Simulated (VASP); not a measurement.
Set up this calculation in VASP 6.6.1, as the native input.

| Property | Result |
| --- | --- |
| Task | single point |
| Functional | PBEsol |
| Potentials or basis | VASP PAW PBE potentials, release 64 (Cu) |
| Cutoff | 520 eV |
| k mesh | 24 × 24 × 12 |
| Occupations | gaussian, width 0.1 eV |
| Spin | no spin polarisation |
| Dipole correction | no |
| Further INCAR settings | ALGO = Normal; EDIFF = 1e-06; NBANDS = 18 |

The structure of Cu lies in POSCAR:

```
Cu
1.0
    2.2988518631      0.0000000000      0.0000000000
   -1.1494259315      1.9908641130      0.0000000000
    0.0000000000      0.0000000000      3.7639246280
Cu
2
Direct
    0.3333333333      0.6666666667      0.2500000000
    0.6666666667      0.3333333333      0.7500000000
```

This isn't the form of Cu at room conditions, which is fcc.

The input as run:

INCAR

```
PREC = Accurate
ENCUT = 520
EDIFF = 1E-6
ISMEAR = 0
SIGMA = 0.1
LREAL = F
LASPH = T
NELM = 80
ALGO = Normal
ISIF = 2
LWAVE = F
LCHARG = F
GGA = PS
NBANDS = 18
```

KPOINTS

```
regular mesh
0
Gamma
  24 24 12
```

Potentials or basis: VASP PAW PBE potentials, release 64 (Cu).

Command:

```sh
$ cat potpaw_PBE.64/Cu/POTCAR > POTCAR
$ mpirun -np 1 vasp_std > vasp.out
```

It gave:

```
Pressure               : 90.8 GPa
Band gap on the k mesh : zero (bands 11 and 12 overlap by 7.47 eV)
```

Caveat: the cell stands under pressure; the PAW data sets were made with another functional, which shifts forces and pressure a little.

It took 110 s on 1 thread of Intel(R) Xeon(R) Platinum 8259CL CPU @ 2.50GHz (Skylake/Cascade Lake), on a shared host, peak memory 0.22 GiB.
